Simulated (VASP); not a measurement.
Write the native input for VASP 6.6.1 that does the following.

```
Task                   : single point
Functional             : PBE
Potentials or basis    : VASP PAW PBE potentials, release 64 (Nd_3, Be, Cl), 4f in core
Cutoff                 : 600 eV
k mesh                 : 8 × 8 × 8
Occupations            : gaussian, width 0.1 eV
Spin                   : no spin polarisation
Dipole correction      : no
Mended                 : yes
Further INCAR settings : ALGO = Normal; EDIFF = 1e-06; NBANDS = 29
```

The structure of Nd3BeCl lies in POSCAR:

```
Nd3BeCl
1.0
    5.2936508305      0.0000000000      0.0000000000
    0.0000000000      5.2936508305      0.0000000000
    0.0000000000      0.0000000000      5.2936508305
Nd Be Cl
3 1 1
Direct
    0.0000000000      0.5000000000      0.5000000000
    0.5000000000      0.0000000000      0.5000000000
    0.5000000000      0.5000000000      0.0000000000
    0.0000000000      0.0000000000      0.0000000000
    0.5000000000      0.5000000000      0.5000000000
```

The cell was built from a structure type or drawn by symmetry, and may not be a known phase.

The input as run:

INCAR

```
SYSTEM = Nd3BeCl
PREC = Accurate
ENCUT = 600
EDIFF = 1E-6
ISMEAR = 0
SIGMA = 0.1
LREAL = .FALSE.
LASPH = .TRUE.
NELM = 200
ALGO = Normal
ISIF = 2
LWAVE = .FALSE.
LCHARG = .TRUE.
GGA = PE
LELF = .TRUE.
LVHAR = .TRUE.
NBANDS = 29
GGA_COMPAT = .FALSE.
LMAXMIX = 6
```

KPOINTS

```
regular mesh
0
G
  8 8 8
  0 0 0
```

Potentials or basis: VASP PAW PBE potentials, release 64 (Nd_3, Be, Cl), 4f in core.

Launch:

```console
$ cat potpaw_PBE.64/Nd_3/POTCAR potpaw_PBE.64/Be/POTCAR potpaw_PBE.64/Cl/POTCAR > POTCAR
$ mpirun -np 1 vasp_std > vasp.out
```

Results of the run:

| Item | Value |
| --- | --- |
| Pressure | 0.2 GPa |
| Band gap on the k mesh | zero (bands 21 and 22 overlap by 1.16 eV) |

Caveat: spin-orbit coupling is left out, which moves the levels of the heavy elements; the 4f electrons are frozen in the core, so they carry no moment and show no levels; the run has no spin polarisation.

Run time: 91 s on 1 thread of Intel(R) Xeon(R) 6975P-C (Granite Rapids), on a shared host, peak memory 0.35 GiB.
